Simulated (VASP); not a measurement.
# MgS (Fm-3m) in VASP: notebook

MgS is run at these levels: r2SCAN, PBE; tasks: G0W0 quasiparticle levels.

All numbers are computed with VASP 6.6.1; they aren't measurements. Logs are shortened: lines on timing, memory, paths and dates and some standing lists are left out, and cuts for length are marked.

**1. The cell of the first run**

Symmetry: Fm-3m, No. 225, cubic system. Conventional cell: a = 5.203 Å, b = 5.203 Å, c = 5.203 Å, α = 90.00°, β = 90.00°, γ = 90.00°. Within 3.4 Å of Mg (site symmetry m-3m) lie 6 S at 2.60 Å. Within 3.4 Å of S (site symmetry m-3m) lie 6 Mg at 2.60 Å.

**2. G0W0 quasiparticle levels, r2SCAN**

POSCAR

```
MgS
1.0
    0.0000000000      2.6015177400      2.6015177400
    2.6015177400      0.0000000000      2.6015177400
    2.6015177400      2.6015177400      0.0000000000
Mg S
1 1
Direct
    0.0000000000      0.0000000000      0.0000000000
    0.5000000000      0.5000000000      0.5000000000
```

INCAR.step1

```
SYSTEM = MgS
ALGO = Normal
EDIFF = 1E-8
ENCUT = 500
ISMEAR = 0
LASPH = .True.
LCHARG = .False.
LMIXTAU = .True.
LREAL = .False.
LWAVE = .True.
METAGGA = R2SCAN
NELM = 100
PREC = Accurate
SIGMA = 0.01
```

INCAR.step2

```
SYSTEM = MgS
ALGO = Exact
EDIFF = 1E-8
ENCUT = 500
ISMEAR = 0
ISTART = 1
LASPH = .True.
LCHARG = .False.
LMIXTAU = .True.
LOPTICS = .True.
LREAL = .False.
LWAVE = .True.
METAGGA = R2SCAN
NBANDS = 34
NELM = 1
PREC = Accurate
SIGMA = 0.01
```

INCAR.step3

```
SYSTEM = MgS
ALGO = EVGW0
EDIFF = 1E-8
ENCUT = 500
ENCUTGW = 200.0
ISMEAR = 0
ISTART = 1
LASPH = .True.
LCHARG = .False.
LMIXTAU = .True.
LREAL = .False.
LWAVE = .False.
METAGGA = R2SCAN
NBANDS = 34
NBANDSGW = 12
NELMGW = 1
NOMEGA = 96
OMEGAMAX = 20
PREC = Accurate
PRECFOCK = Fast
SIGMA = 0.01
```

KPOINTS

```
k-points
0
Gamma
  4 4 4
  0 0 0
```

Potentials or basis: VASP PAW PBE potentials, release 64 (Mg_GW, S_GW).

Launch:

```bash
> cat potpaw_PBE.64/Mg_GW/POTCAR potpaw_PBE.64/S_GW/POTCAR > POTCAR
> cp INCAR.step1 INCAR
> mpirun -np 1 vasp_std > vasp.out
> cp INCAR.step2 INCAR
> mpirun -np 1 vasp_std > vasp.out
> cp INCAR.step3 INCAR
> mpirun -np 1 vasp_std > vasp.out
```

OUTCAR:

```text
SYSTEM = MgS
   EDIFF = 1E-8
   ENCUT = 500
   ENCUTGW = 200.0
   ISMEAR = 0
   ISTART = 1
   LASPH = .True.
   LREAL = .False.
   METAGGA = R2SCAN
   NELMGW = 1
   PREC = Accurate
   PRECFOCK = Fast

 ion  position               nearest neighbor table
   1  0.000  0.000  0.000-
   2  0.500  0.500  0.500-

  LATTYP: Found a face centered cubic cell.
 ALAT       =     5.2030354800

  Lattice vectors:

 A1 = (   0.0000000000,   2.6015177400,   2.6015177400)
 A2 = (   2.6015177400,   0.0000000000,   2.6015177400)
 A3 = (   2.6015177400,   2.6015177400,   0.0000000000)

Analysis of symmetry for initial positions (statically):
=====================================================================
 Subroutine PRICEL returns:
 Original cell was already a primitive cell.

 Routine SETGRP: Setting up the symmetry group for a
 face centered cubic supercell.

 Subroutine GETGRP returns: Found 48 space group operations
 (whereof 48 operations were pure point group operations)
 out of a pool of 48 trial point group operations.

The static configuration has the point symmetry O_h .

Analysis of symmetry for dynamics (positions and initial velocities):
=====================================================================
 Subroutine PRICEL returns:
 Original cell was already a primitive cell.

 Routine SETGRP: Setting up the symmetry group for a
 face centered cubic supercell.

 Subroutine GETGRP returns: Found 48 space group operations
 (whereof 48 operations were pure point group operations)
 out of a pool of 48 trial point group operations.

The dynamic configuration has the point symmetry O_h .

 Subroutine INISYM returns: Found 48 space group operations
 (whereof 48 operations are pure point group operations),
 and found     1 'primitive' translations

----------------------------------------------------------------------------------------

                                     Primitive cell

  volume of cell :      35.2136

  direct lattice vectors                    reciprocal lattice vectors
     0.000000000  2.601517740  2.601517740    -0.192195499  0.192195499  0.192195499
     2.601517740  0.000000000  2.601517740     0.192195499 -0.192195499  0.192195499
     2.601517740  2.601517740  0.000000000     0.192195499  0.192195499 -0.192195499

  length of vectors
     3.679101671  3.679101671  3.679101671     0.332892369  0.332892369  0.332892369

  position of ions in fractional coordinates (direct lattice)
     0.000000000  0.000000000  0.000000000
     0.500000000  0.500000000  0.500000000

  ion indices of the primitive-cell ions
   primitive index   ion index
                 1           1
                 2           2

----------------------------------------------------------------------------------------

 KPOINTS: k-points

Automatic generation of k-mesh.
 Grid dimensions read from file:
 generate k-points for:    4    4    4

 Generating k-lattice:

  Cartesian coordinates                     Fractional coordinates (reciprocal lattice)
    -0.048048875  0.048048875  0.048048875     0.250000000  0.000000000  0.000000000
     0.048048875 -0.048048875  0.048048875     0.000000000  0.250000000  0.000000000
     0.048048875  0.048048875 -0.048048875     0.000000000  0.000000000  0.250000000

  Length of vectors
     0.083223092  0.083223092  0.083223092

  Shift w.r.t. Gamma in fractional coordinates (k-lattice)
     0.000000000  0.000000000  0.000000000

 Subroutine IBZKPT returns following result:
 ===========================================

 Found      8 irreducible k-points:

 Following reciprocal coordinates:
            Coordinates               Weight
  0.000000  0.000000  0.000000      1.000000
  0.250000  0.000000  0.000000      8.000000
  0.500000  0.000000  0.000000      4.000000
  0.250000  0.250000  0.000000      6.000000
  0.500000  0.250000  0.000000     24.000000
 -0.250000  0.250000  0.000000     12.000000
  0.500000  0.500000  0.000000      3.000000
 -0.250000  0.500000  0.250000      6.000000
   k-points           NKPTS =      8   k-points in BZ     NKDIM =     64   number of bands    NBANDS=     34
   number of dos      NEDOS =    301   number of ions     NIONS =      2
   total plane-waves  NPLWV =  21952
   dimension x,y,z NGX =    28 NGY =   28 NGZ =   28
   dimension x,y,z NGXF=    56 NGYF=   56 NGZF=   56
   ions per type =               1   1
   NGX,Y,Z   is equivalent  to a cutoff of  12.65, 12.65, 12.65 a.u.
   NGXF,Y,Z  is equivalent  to a cutoff of  25.30, 25.30, 25.30 a.u.
 SYSTEM =  MgS
   PREC   = accura    normal or accurate (medium, high low for compatibility)
   ISTART =      1    job   : 0-new  1-cont  2-samecut
   ICHARG =      0    charge: 1-file 2-atom 10-const
   ISPIN  =      1    spin polarized calculation?
   LNONCOLLINEAR =      F non collinear calculations
   LSORBIT =      F    spin-orbit coupling
   LASPH  =      T    aspherical Exc in radial PAW
   ENCUT  =  500.0 eV  36.75 Ry    6.06 a.u.   6.71  6.71  6.71*2*pi/ulx,y,z
   NELM   =     60;   NELMIN=  2; NELMDL=  0     # of ELM steps
   EDIFF  = 0.1E-07   stopping-criterion for ELM
   LREAL  =      F    real-space projection
   EDIFFG = 0.1E-06   stopping-criterion for IOM
   NSW    =      0    number of steps for IOM
   IBRION =     -1    ionic relax: 0-MD 1-quasi-New 2-CG
   NFREE  =      0    steps in history (QN), initial steepest desc. (CG)
   ISIF   =      0    stress and relaxation
   ISYM   =      3    0-nonsym 1-usesym 2-fastsym
   POTIM  = 0.5000    time-step for ionic-motion
   TEBEG  =    0.0;   TEEND  =   0.0 temperature during run
   PSTRESS=    0.0 pullay stress
   NELECT =       8.0000    total number of electrons
   NUPDOWN=      -1.0000    fix difference up-down
   EMIN   =  10.00;   EMAX   =-10.00  energy-range for DOS
   EFERMI =   0.00;   METHOD = LEGACY
   ISMEAR =     0;   SIGMA  =   0.01  broadening in eV -4-tet -1-fermi 0-gaus
   EFERMI_NEDOS =   21; number of points for ismear=-14 and -15
   IALGO  =     38    algorithm
   IMIX   =      4    mixing-type and parameters
     AMIX     =   0.40;   BMIX     =  1.00
     AMIX_MAG =   1.60;   BMIX_MAG =  1.00
  volume/ion in A,a.u.               =      17.61       118.82
  Fermi-wavevector in a.u.,A,eV,Ry     =   0.998929  1.887702 13.576703  0.997860
  Thomas-Fermi vector in A             =   2.131185
   LORBIT       =      0    0 simple, 1 ext, 2 COOP (PROOUT), +10 PAW based schemes
   METAGGA = R2SCAN    functional components
   LHFCALC =     T    Hartree Fock is set to
   PRECFOCK=fast      Normal, Fast or Accurate (Low or Medium for compatibility)
   ENCUT4O =  -1.0   cutoff for four orbital integrals eV
   NKREDX  =     1    reduce k-point grid by
   NKREDY  =     1    reduce k-point grid by
   NKREDZ  =     1    reduce k-point grid by
   AEXX    =    1.0000 exact exchange contribution
   HFSCREEN=    0.0000 screening length (either q_TF or 0.3 A-1)
   HFSCREENC=   0.0000 screening length for correlation (either q_TF or 0.3 A-1)
   ENCUTFOCK=  -1.0 apply spherical cutoff to Coloumb kernel
   IVDW    =     0    specifies the selected vdW correction
   LEPSILON=     F    determine dielectric tensor
   LRPA    =     F    only Hartree local field effects (RPA)
   LRPAFORCE           =     F    calculate RPA forces
   ENCUTGW             = 200.0    cutoff for response function in eV
   ENCUTGWSOFT         = 160.0    soft cutoff for Coulomb kernel in GW response function in eV
   ENCUTLF             =  -1.0    cutoff for local field effects
   NELMGW              =     1    number of iterations in solving QP/BSE equation
   NELMHF              =     1    number of iterations in the inner HF iteration
   NKREDLFX            =     1    NKREDLFY  =   1   NKREDLFZ  =   1
 non-spin polarized calculation
 Gauss-broadening in eV      SIGMA  =   0.01
  energy-cutoff  :      500.00
  volume of cell :       35.21
 maximum number of plane-waves:       896
 NGX is ok and might be reduce to    28
  NGX = 16; NGY = 16; NGZ = 16
   NGX = 13   NGY = 13   NGZ = 13
 maximum number of plane-waves:       229

 QP shifts <psi_nk| G(iteration)W_0 |psi_nk>: iteration 1
 for sc-GW calculations column KS-energies equals QP-energies in previous step
 and V_xc(KS)=  KS-energies - (<T + V_ion + V_H > + <T+V_H+V_ion>^1  + <V_x>^1)

 k-point   1 :       0.0000    0.0000    0.0000
  band No.  KS-energies  QP-energies   sigma(KS)   V_xc(KS)     V^pw_x(r,r')   Z            occupation Imag(sigma)

      1      -9.6605      -9.7248     -13.5251     -13.4383     -20.8829       0.7413       2.0000       1.5382
      2       3.5270       3.1230     -14.0963     -13.5851     -16.3697       0.7903       2.0000       0.0447
      3       3.5270       3.1230     -14.0963     -13.5851     -16.3697       0.7903       2.0000       0.0447
      4       3.5270       3.1230     -14.0963     -13.5851     -16.3697       0.7903       2.0000       0.0447
      5       8.1437       8.5782      -8.7582      -9.2940      -5.1400       0.8109       0.0000      -0.0493
      6      12.0117      12.8561      -8.0453      -9.0880      -4.2665       0.8098       0.0000      -0.0597
      7      12.0117      12.8561      -8.0453      -9.0880      -4.2665       0.8098       0.0000      -0.0597
      8      12.0117      12.8561      -8.0453      -9.0880      -4.2665       0.8098       0.0000      -0.0597
      9      14.3735      15.4936      -8.7462     -10.1789      -4.6311       0.7818       0.0000      -0.0913
     10      14.3735      15.4936      -8.7462     -10.1789      -4.6311       0.7818       0.0000      -0.0913
     11      17.0672      16.8490      -6.7734      -6.4871      -1.7764       0.7620       0.0000      -0.2367
     12      17.7956      17.9819      -7.2407      -7.4885      -1.9939       0.7518       0.0000      -0.3264

 k-point   2 :       0.2500    0.0000    0.0000
  band No.  KS-energies  QP-energies   sigma(KS)   V_xc(KS)     V^pw_x(r,r')   Z            occupation Imag(sigma)
[... 97 lines left out ...]
      1      -7.8948      -7.7083     -14.2997     -14.5619     -21.4294       0.7114       2.0000       1.0596
      2       0.2383      -0.4624     -12.5685     -11.6531     -15.4635       0.7654       2.0000       0.0703
      3       0.2383      -0.4624     -12.5685     -11.6531     -15.4635       0.7654       2.0000       0.0703
      4       1.1737       0.5758     -12.6401     -11.8671     -15.1958       0.7734       2.0000       0.0571
      5       9.4046      10.2244      -8.8427      -9.8626      -5.4243       0.8038       0.0000      -0.0505
      6      12.1227      12.8491      -8.6972      -9.6118      -4.7973       0.7941       0.0000      -0.0664
      7      12.1227      12.8491      -8.6972      -9.6118      -4.7973       0.7941       0.0000      -0.0664
      8      12.2905      13.0181      -8.0124      -8.9325      -3.8982       0.7908       0.0000      -0.0767
      9      18.9903      19.2726      -8.5144      -8.8855      -3.0769       0.7606       0.0000      -0.4359
     10      18.9903      19.2726      -8.5144      -8.8855      -3.0769       0.7606       0.0000      -0.4359
     11      19.9693      21.1972      -9.9690     -11.5777      -4.7987       0.7633       0.0000      -0.3956
     12      20.0889      20.7851      -8.9893      -9.8957      -3.6994       0.7681       0.0000      -0.4877
```

It took 76 s on 1 thread of AMD EPYC 9R45 (Zen 5), shared host; peak memory 0.32 GiB.

Results:

| Property | Result |
| --- | --- |
| Quasiparticle gap | 4.45 eV |
| Least direct quasiparticle gap | 5.46 eV |
| Band gap of the starting levels on the mesh | 3.41 eV |
| Least direct gap of the starting levels on the mesh | 4.62 eV |

Caveat: the k points lie up to 0.52 Å⁻¹ apart; bands, screening cutoff and mesh are small and nothing is extrapolated, so the quasiparticle values aren't converged.

[end of part 1 of 2]
